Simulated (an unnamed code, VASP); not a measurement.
One calculation of FeGe2, two programs

```xyz
6
Lattice="-2.9596 2.9596 2.4514 2.9596 -2.9596 2.4514 2.9596 2.9596 -2.4514" Properties=species:S:1:pos:R:3 pbc="T T T"
Fe    0.0000    0.0000    3.6771
Fe    0.0000    0.0000    1.2257
Ge    3.8764    0.9168    0.0000
Ge    0.9168    2.0427    0.0000
Ge    2.0427    0.9168    2.4514
Ge   -0.9168    2.0427    2.4514
```

Alike in both runs: task single point; functional PBEsol; k mesh 6 × 6 × 6; occupations gaussian, width 0.1 eV; collinear spin.

```csv
,VASP,unnamed code
version,VASP 6.6.1,unnamed code
potentials or method,"VASP PAW PBE potentials, release 64 (Fe, Ge_d)","scalar-relativistic, plane waves, PAW"
plane-wave cutoff (eV),600,420
valence electrons in the cell,72,88
```

```tsv
	VASP	unnamed code	unnamed code less VASP
gap on the k mesh at the Fermi level (eV)	none	none	-
pressure (GPa)	-5.5	-5.5	-0.08
traceless stress, the component that is largest in VASP (GPa)	1.98	1.97	-0.008
rms of the force components (eV/Å)	0.079	0.076	-0.0024
net moment per atom (μB)	0.39	0.39	+0.002
size of the moment on the site where the two differ most (μB)	0.05	0.04	-0.009
```

VASP's potentials were made for PBE, not for PBEsol. Site moments also hang on the region over which each program counts them. Atom by atom the forces differ by 0.002 eV/Å (rms over components). A gap of «none» marks a metal or a gap that the smearing closes. The functional is the same, so the differences come from potentials, cutoffs and numerics. VASP's potentials hold 72 valence electrons a cell and the unnamed code's 88, so a difference there can come from the potentials and not from the codes.

Cost of the runs:

|  | VASP | unnamed code |
| --- | --- | --- |
| wall time | not given | 32 s |
| run on | 1 core | 2 threads |
| processor | Intel Xeon 8259CL | AMD EPYC 7571 |
| launch command | `mpirun -np 1 vasp_std > vasp.out` | `dft run input.yaml --threads 2 --pin off --max-ram 5120MiB --backend cpu --events-out ev --progress --plain --runs-dir out` |

Each run was timed once on a host shared with other jobs, which can slow it. A time includes anything else that the run computed. The unnamed code was a development build.
